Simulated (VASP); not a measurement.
**ScAl2: single point with PBEsol**

ScAl2:

```
Sc Al
1.0
     0.00000    3.77765    3.77765
     3.77765    0.00000    3.77765
     3.77765    3.77765    0.00000
Sc Al
2 4
Direct
  0.50000 0.50000 0.50000
  0.75000 0.75000 0.75000
  0.12500 0.12500 0.12500
  0.62500 0.12500 0.12500
  0.12500 0.62500 0.12500
  0.12500 0.12500 0.62500
```

```
Program             : VASP 6.6.1
Task                : single point
Functional          : PBEsol
Potentials or basis : VASP PAW PBE potentials, release 64 (Sc_sv, Al)
Cutoff              : 520 eV
k mesh              : 8 × 8 × 8
Occupations         : methfessel-paxton, width 0.3 eV
Spin                : no spin polarisation
```

The pressure is -0.9 GPa and the band gap on the k mesh is zero (bands 17 and 18 overlap by 2.36 eV).

Levels at points of the mesh, in eV from the Fermi level:
| k point | band 13 | band 14 | band 15 | band 16 | band 17 | band 18 | band 19 | band 20 | band 21 | band 22 |
| --- | --- | --- | --- | --- | --- | --- | --- | --- | --- | --- |
| (0.00, 0.00, 0.00) | -2.51 | -2.42 | -2.42 | -2.42 | -1.70 | -1.70 | 0.33 | 2.12 | 2.12 | 2.12 |
| (0.50, 0.00, 0.00) | -3.62 | -1.86 | -1.86 | -0.36 | -0.14 | -0.14 | 1.66 | 1.66 | 1.94 | 2.60 |
| (0.50, 0.50, 0.00) | -3.54 | -3.54 | 0.26 | 0.26 | 0.66 | 0.66 | 0.82 | 0.82 | 1.05 | 1.05 |

It took 37 s on 1 thread of Intel(R) Xeon(R) 6975P-C (Granite Rapids) (shared host), peak memory 0.27 GiB.

Caveat: the PAW data sets were made with another functional, which shifts forces and pressure a little.
